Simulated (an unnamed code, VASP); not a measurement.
## One calculation of P, two programs

```
CELL_PARAMETERS angstrom
2.92711 1.68997 4.36906
-2.92711 1.68997 4.36906
0.00000 -3.37994 4.36906
ATOMIC_POSITIONS crystal
P 0.44947 0.11338 0.79359
P 0.79359 0.44947 0.11338
P 0.11338 0.79359 0.44947
P 0.55053 0.88662 0.20641
P 0.20641 0.55053 0.88662
P 0.88662 0.20641 0.55053
P 0.00000 0.00000 0.00000
```

Alike in both runs: functional PBE; k mesh 12 × 12 × 12; occupations gaussian, width 0.1 eV; no spin polarisation.

The unnamed code relaxed the structure, and its values are those at the end. VASP's run is a single point on that final structure, the one shown.

|  | VASP | unnamed code |
| --- | --- | --- |
| version | VASP 6.6.1 | unnamed code |
| potentials or method | VASP PAW PBE potentials, release 64 (P) | scalar-relativistic, plane waves, PAW |
| plane-wave cutoff (eV) | 500 | 420 |
| valence electrons in the cell | 35 | 35 |

The unnamed code gave:

* gap on the k mesh at the Fermi level (eV): none
* pressure (GPa): 0.0
* rms of the force components (eV/Å): 0.003

Question: What did VASP give for the same quantities?

Answer: gap on the k mesh at the Fermi level (eV): none; pressure (GPa): -0.2; rms of the force components (eV/Å): 0.025.

A gap of «none» marks a metal or a gap that the smearing closes. With one functional, cell and mesh, what is left measures potentials, basis and numerics.

Run times:

- unnamed code: 5.5 min of wall time on 1 thread of an Arm Neoverse V1, started by `dft run input.yaml --threads 1 --pin off --max-ram 2560MiB --backend cpu --events-out ev --progress --plain --runs-dir out`.

Each time is that of a single run on a shared host, so it is rough. The unnamed code's time covers its whole relaxation, of 5 steps. The unnamed code was a development build. These times show the scale of the cost.
